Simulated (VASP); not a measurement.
Write the native input for VASP 6.6.1 that does the following.

- Task: single point
- Functional: PBE
- Potentials or basis: VASP PAW PBE potentials, release 64 (Sc_sv, Ti_sv, N)
- Cutoff: 600 eV
- k mesh: 6 × 6 × 2
- Occupations: gaussian, width 0.1 eV
- Spin: collinear spin
- Starting moments: [0.0, 1.0, 1.0, 1.0, 0.0, 0.0, 0.0] μB
- Dipole correction: no
- Further INCAR settings: ALGO = Normal; EDIFF = 1e-06; NBANDS = 44

The structure of ScTi3N3 lies in POSCAR:

```
ScTi3N3
1.0
    3.0558275755      0.0000000000      0.0000000000
    0.0000000000      3.0558275755      0.0000000000
    0.0000000000      0.0000000000      8.5421275399
Sc Ti N
1 3 3
Direct
    0.0000000000      0.0000000000      0.0000000000
    0.5000000000      0.5000000000      0.7553771456
    0.0000000000      0.0000000000      0.5000000000
    0.5000000000      0.5000000000      0.2446228544
    0.0000000000      0.0000000000      0.7377453959
    0.5000000000      0.5000000000      0.0000000000
    0.0000000000      0.0000000000      0.2622546041
```

This cell differs from its parent crystal: atoms taken out.

The input as run:

INCAR

```
ALGO = Normal
EDIFF = 1E-6
ENCUT = 600
GGA = PE
GGA_COMPAT = False
ISIF = 2
ISMEAR = 0
ISPIN = 2
LASPH = True
LCHARG = False
LMAXMIX = 4
LORBIT = 11
LREAL = False
LWAVE = False
MAGMOM = 0 1 1 1 0 0 0
NBANDS = 44
NELM = 200
PREC = Accurate
SIGMA = 0.1
```

KPOINTS

```
k-points
0
Gamma
  6 6 2
```

Potentials or basis: VASP PAW PBE potentials, release 64 (Sc_sv, Ti_sv, N).

Command:

```console
$ cat potpaw_PBE.64/Sc_sv/POTCAR potpaw_PBE.64/Ti_sv/POTCAR potpaw_PBE.64/N/POTCAR > POTCAR
$ mpirun -np 1 vasp_std > vasp.out
```

Results of the run:

| Quantity | Value |
| --- | --- |
| Pressure | 0.5 GPa |
| Largest force | 0.159 eV/Å |
| Net moment | 0.13 μB per cell |
| Site moments | Sc -0.00; Ti +0.01, +0.08 (each value once); N -0.00, +0.00 (each value once) μB |
| Valence electrons inside the program's atomic spheres | Sc 9.88; Ti 10.28, 10.27 (each value once); N 3.71, 3.75 (each value once) |

Caveat: the k points lie up to 0.37 Å⁻¹ apart; the cell differs from its parent crystal (atoms taken out).

Wall time 4.3 min on 1 thread of Oxide Virtual Turin-like Processor (shared host), peak memory 0.28 GiB.
